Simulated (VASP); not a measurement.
A run of VASP 6.6.1:

INCAR

```
ALGO = Normal
DIPOL = 0.5 0.5 0.416
EDIFF = 1E-6
EDIFFG = -0.025
ENCUT = 520
GGA = PE
IBRION = 2
IDIPOL = 3
ISIF = 2
ISMEAR = 0
LASPH = True
LCHARG = False
LDIPOL = True
LREAL = False
LWAVE = False
NELM = 80
NSW = 36
PREC = Accurate
SIGMA = 0.1
```

Contents of KPOINTS:

```
k-points
0
Gamma
  9 9 1
```

File POSCAR:

```
Al8N
1.0
    2.8535431553      0.0000000000      0.0000000000
   -1.4267715776      2.4712408633      0.0000000000
    0.0000000000      0.0000000000     31.9749291745
Al N
8 1
Selective dynamics
Direct
    0.3333333333      0.6666666667      0.1250980097  F F F
    0.0000000000      0.0000000000      0.1984481219  F F F
    0.6666666667      0.3333333333      0.2717982342  F F F
    0.0000000000      0.0000000000      0.3451483464  F F F
    0.3333333333      0.6666666667      0.4179223923  F F F
    0.0000000000      0.0000000000      0.4916598226  F F F
    0.6666666667      0.3333333333      0.5654146322  F F F
    0.0000000000      0.0000000000      0.6403432221  F F F
    0.3333333333      0.1666666667      0.6880077390  F F T
```

Potentials or basis: VASP PAW PBE potentials, release 64 (Al, N).

Command:

```sh
$ cat potpaw_PBE.64/Al/POTCAR potpaw_PBE.64/N/POTCAR > POTCAR
$ mpirun -np 1 vasp_std > vasp.out
```

Hardware: 1 thread of Intel Xeon 8259CL, with other jobs on the host.

Task: Estimate the wall time of this run.

Result: Run time: 11 min on 1 thread of Intel Xeon 8259CL, with other jobs on the host, peak memory 0.43 GiB. Counts: scf iterations 67, k points 25, ion steps 3.
